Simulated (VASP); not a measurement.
Write the native input for VASP 6.6.1 that does the following.

- Task: single point
- Functional: r2SCAN
- Potentials or basis: VASP PAW PBE potentials, release 64 (Al, Ni)
- Cutoff: 660 eV
- k mesh: 14 × 14 × 14
- Occupations: gaussian, width 0.1 eV
- Spin: no spin polarisation
- Hubbard terms: Ni d U = 4.0 eV
- Dipole correction: no
- Further INCAR settings: ALGO = Normal; EDIFF = 1e-06; NBANDS = 14

Crystal: AlNi.

```
CELL_PARAMETERS angstrom
2.80472 0.00000 0.00000
0.00000 2.80472 0.00000
0.00000 0.00000 2.80472
ATOMIC_POSITIONS crystal
Al 0.00000 0.00000 0.00000
Ni 0.50000 0.50000 0.50000
```

These files were run (other wordings do the same):

POSCAR

```
AlNi
1.0
    2.8047208040      0.0000000000      0.0000000000
    0.0000000000      2.8047208040      0.0000000000
    0.0000000000      0.0000000000      2.8047208040
Al Ni
1 1
Direct
    0.0000000000      0.0000000000      0.0000000000
    0.5000000000      0.5000000000      0.5000000000
```

INCAR.step1

```
  ALGO = Normal
  EDIFF = 1E-5
  ENCUT = 660
  GGA = PE
  GGA_COMPAT = F
  ISMEAR = 0
  LASPH = T
  LCHARG = F
  LDAU = T
  LDAUJ = 0 0
  LDAUL = -1 2
  LDAUTYPE = 2
  LDAUU = 0 4
  LMAXMIX = 4
  LREAL = F
  LWAVE = T
  NBANDS = 14
  NELM = 200
  PREC = Accurate
  SIGMA = 0.1
```

INCAR.step2

```
  ALGO = Normal
  EDIFF = 1E-6
  ENCUT = 660
  GGA_COMPAT = F
  ISIF = 2
  ISMEAR = 0
  ISTART = 1
  LASPH = T
  LCHARG = T
  LDAU = T
  LDAUJ = 0 0
  LDAUL = -1 2
  LDAUPRINT = 1
  LDAUTYPE = 2
  LDAUU = 0 4
  LELF = T
  LMAXMIX = 4
  LMIXTAU = T
  LREAL = F
  LVHAR = T
  LWAVE = F
  METAGGA = R2SCAN
  NBANDS = 14
  NELM = 200
  PREC = Accurate
  SIGMA = 0.1
```

KPOINTS

```
k-points
0
Gamma
  14 14 14
```

Potentials or basis: VASP PAW PBE potentials, release 64 (Al, Ni).

The run is started by

```sh
$ cat potpaw_PBE.64/Al/POTCAR potpaw_PBE.64/Ni/POTCAR > POTCAR
$ cp INCAR.step1 INCAR
$ mpirun -np 1 vasp_std > vasp.out
$ cp INCAR.step2 INCAR
$ mpirun -np 1 vasp_std > vasp.out
```

Results of the run:

```
Pressure               : 5.6 GPa
Band gap on the k mesh : zero (an odd number of electrons rules out a gap without spin polarisation)
```

Caveat: the cell stands under pressure; the PAW data sets were made with another functional, which shifts forces and pressure a little; U without spin polarisation on a metal has little footing; the U is typed as a test and isn't derived for this compound.

Run time: 91 s on 1 thread of Intel(R) Xeon(R) Processor (Emerald Rapids) (shared host), peak memory 0.18 GiB.
